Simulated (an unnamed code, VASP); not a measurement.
Two plane-wave programs on CoO

The input INCAR:

```
SYSTEM = CoO
ALGO = Normal
EDIFF = 1E-6
ENCUT = 700
GGA = PE
GGA_COMPAT = .False.
ISIF = 2
ISMEAR = -1
ISPIN = 2
LASPH = .True.
LCHARG = .False.
LMAXMIX = 4
LORBIT = 11
LREAL = .False.
LWAVE = .False.
MAGMOM = 1.71 0
NBANDS = 22
NELM = 200
PREC = Accurate
SIGMA = 0.05
```

KPOINTS

```
k-points
0
Gamma
  10 10 10
  0 0 0
```

The input POSCAR:

```
CoO
1.0
    1.6022198417      0.9250420569      2.5664708903
   -1.6022198417      0.9250420569      2.5664708903
    0.0000000000     -1.8500841138      2.5664708903
Co O
1 1
Direct
    0.9989783200      0.9989783200      0.9989783200
    0.7510210300      0.7510210300      0.7510210300
```

The input input.yaml:

```yaml
crystal:
  lattice:
    - [1.6022198417, 0.9250420569, 2.5664708903]
    - [-1.6022198417, 0.9250420569, 2.5664708903]
    - [0.0, -1.8500841138, 2.5664708903]
  atoms:
    - { symbol: Co, position: [0.99897832, 0.99897832, 0.99897832], spin: 1.71 }
    - { symbol: O, position: [0.75102103, 0.75102103, 0.75102103] }
hamiltonian:
  xc: pbe
  pseudopotentials: { kind: paw }
magnetization:
  spin_polarized: true
kpoints:
  mp_grid: { grid: [10, 10, 10] }
scf:
  occupations: { method: fermi_dirac, width: 0.05 }
output:
  forces: true
  stress: true
  eigenvalues: true
```

Alike in both runs: task single point; functional PBE; k mesh 10 × 10 × 10; occupations fermi-dirac, width 0.05 eV; collinear spin.

|  | VASP | unnamed code |
| --- | --- | --- |
| version | VASP 6.6.1 | unnamed code |
| potentials or method | VASP PAW PBE potentials, release 64 (Co_sv, O) | unnamed-code PAW |
| plane-wave cutoff (eV) | 700 | 420 |
| valence electrons in the cell | 23 | 23 |

The unnamed code gave:

* gap on the k mesh at the Fermi level (eV): none
* pressure (GPa): -0.1
* traceless stress, the component that is largest in VASP (GPa): 3.56
* rms of the force components (eV/Å): 0.150
* net moment per atom (μB): 1.38
* size of the moment on the site where the two differ most (μB): 2.20

Problem. Which values does VASP return?

Solution. gap on the k mesh at the Fermi level (eV): none; pressure (GPa): -0.8; traceless stress, the component that is largest in VASP (GPa): 3.57; rms of the force components (eV/Å): 0.151; net moment per atom (μB): 1.38; size of the moment on the site where the two differ most (μB): 2.31.

Site moments also hang on the region over which each program counts them. Atom by atom the forces differ by 0.001 eV/Å (rms over components). A gap of «none» marks a metal or a gap that the smearing closes. With one functional, cell and mesh, what is left measures potentials, basis and numerics.

Cost of the runs:

|  | VASP | unnamed code |
| --- | --- | --- |
| wall time | not given | 8.3 s |
| run on | 1 core | 2 threads |
| processor | AMD EPYC 7R43 (Zen 3) | Arm Neoverse V1 |
| launch command | `mpirun -np 1 vasp_std > vasp.out` | `dft run input.yaml --threads 2 --pin off --max-ram 5632MiB --backend cpu --events-out ev --progress --plain --runs-dir out` |

Each time is that of a single run on a host shared with other jobs, which can slow it. A run may also have computed things that aren't shown. The unnamed code was a development build. These times show the scale of the cost.
